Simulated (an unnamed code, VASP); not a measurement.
**One calculation of Si, two programs**

INCAR

```
  PREC = Accurate
  ENCUT = 600
  EDIFF = 1E-6
  ISMEAR = -1
  SIGMA = 0.1
  LREAL = False
  LASPH = True
  NELM = 100
  ALGO = Normal
  ISIF = 3
  LWAVE = False
  LCHARG = False
  GGA = RP
  IBRION = 2
  NSW = 100
  EDIFFG = -0.002
```

File KPOINTS:

```
regular mesh
0
Gamma
  18 18 18
```

POSCAR

```
Si
1.0
   -2.3713723045      2.3713723045      1.3292653899
    2.3713723045     -2.3713723045      1.3292653899
    2.3713723045      2.3713723045     -1.3292653899
Si
2
Direct
    0.2500000000      0.7500000000      0.5000000000
    0.5000000000      0.5000000000      0.0000000000
```

Input for the unnamed code:

```yaml
crystal:
  lattice:
    - [-2.3713723045, 2.3713723045, 1.3292653899]
    - [2.3713723045, -2.3713723045, 1.3292653899]
    - [2.3713723045, 2.3713723045, -1.3292653899]
  atoms:
    - { symbol: Si, position: [0.25, 0.75, 0.5] }
    - { symbol: Si, position: [0.5, 0.5, 0.0] }
kpoints:
  mp_grid: { grid: [18, 18, 18] }
scf:
  occupations: { method: fermi_dirac, width: 0.1 }
hamiltonian:
  xc: rpbe
  pseudopotentials: { kind: paw }
relax:
  f_tol: 0.002
  max_steps: 80
  cell: {}
output:
  forces: true
  stress: true
  write_density: true
  write_potential: true
  elf: true
  volumetric_format: npy
```

Alike in both runs: task relaxation of cell and atoms; functional RPBE; k mesh 18 × 18 × 18; occupations fermi-dirac, width 0.1 eV; no spin polarisation.

|  | VASP | unnamed code |
| --- | --- | --- |
| version | VASP 6.6.1 | unnamed code |
| potentials or method | VASP PAW PBE potentials, release 64 (Si) | PAW with the unnamed code's default frozen-core files, scalar-relativistic |
| plane-wave cutoff (eV) | 600 | 420 |
| valence electrons in the cell | 8 | 8 |

```csv
,VASP,unnamed code,unnamed code less VASP
relaxed volume (Å³/atom),15.51,15.56,+0.052
relaxed length of the cell vector where the two differ most in proportion (Å),3.666,3.670,+0.0037
```

VASP's potentials were made for PBE, not for RPBE.

Run times:

|  | unnamed code | VASP |
| --- | --- | --- |
| wall time | 31 s | not given |
| run on | 1 thread | 1 core |
| processor | Arm Neoverse V2 | Intel Xeon 8259CL |
| launch command | `dft run input.yaml --threads 1 --pin off --max-ram 2560MiB --backend cpu --events-out ev --progress --plain --runs-dir out` | `mpirun -np 1 vasp_std > vasp.out` |

Each run was timed once on a shared host, so it is rough. The unnamed code's time covers its whole relaxation, of 6 steps. The unnamed code was a development build.
